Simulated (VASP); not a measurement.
Input of a VASP 6.6.1 run:

File INCAR:

```
SYSTEM = Zr3Si2
PREC = Accurate
ENCUT = 520
EDIFF = 1E-6
ISMEAR = 0
SIGMA = 0.1
LREAL = .FALSE.
LASPH = .TRUE.
NELM = 60
ALGO = Normal
ISIF = 2
LWAVE = .FALSE.
LCHARG = .TRUE.
GGA = PE
LELF = .TRUE.
LVHAR = .TRUE.
NBANDS = 30
```

File KPOINTS:

```
regular mesh
0
G
  6 6 2
  0 0 0
```

Contents of POSCAR:

```
Zr3Si2
1.0
    2.0881960900     -2.5043534300      0.0000000000
    2.0881960900      2.5043534300      0.0000000000
    0.0000000000      0.0000000000      9.3124964800
Zr Si
3 2
Direct
    0.5000000000      0.5000000000      0.2448031800
    0.5000000000      0.5000000000      0.7551968200
    0.5000000000      0.5000000000      0.5000000000
    0.5000000000      0.5000000000      0.0000000000
    0.0000000000      0.0000000000      0.0000000000
```

Potentials or basis: VASP PAW PBE potentials, release 64 (Zr_sv, Si).

Launch:

```console
$ cat potpaw_PBE.64/Zr_sv/POTCAR potpaw_PBE.64/Si/POTCAR > POTCAR
$ mpirun -np 1 vasp_std > vasp.out
```

Task: What does it give for the largest force?

Result: 0.423 eV/Å.

Task: Predict the pressure.

Result: 22.1 GPa.

Task: What does it give for the band gap on the k mesh?

Result: Zero (band 22 reaches 9.50 eV, above the bottom of band 23 at 8.49 eV).

Forces in eV/Å, atoms in the order of the input:
```
Zr   0.000  0.000  0.423
Zr   0.000  0.000 -0.423
Zr   0.000  0.000  0.000
Si   0.000  0.000  0.000
Si   0.000  0.000  0.000
```

Time and hardware: the PBE single point behind this (5 atoms in its input) took 69 s of wall time on one MPI rank of Intel Xeon Platinum 8259CL (Skylake/Cascade Lake). The host was shared with other jobs, which can slow a run.
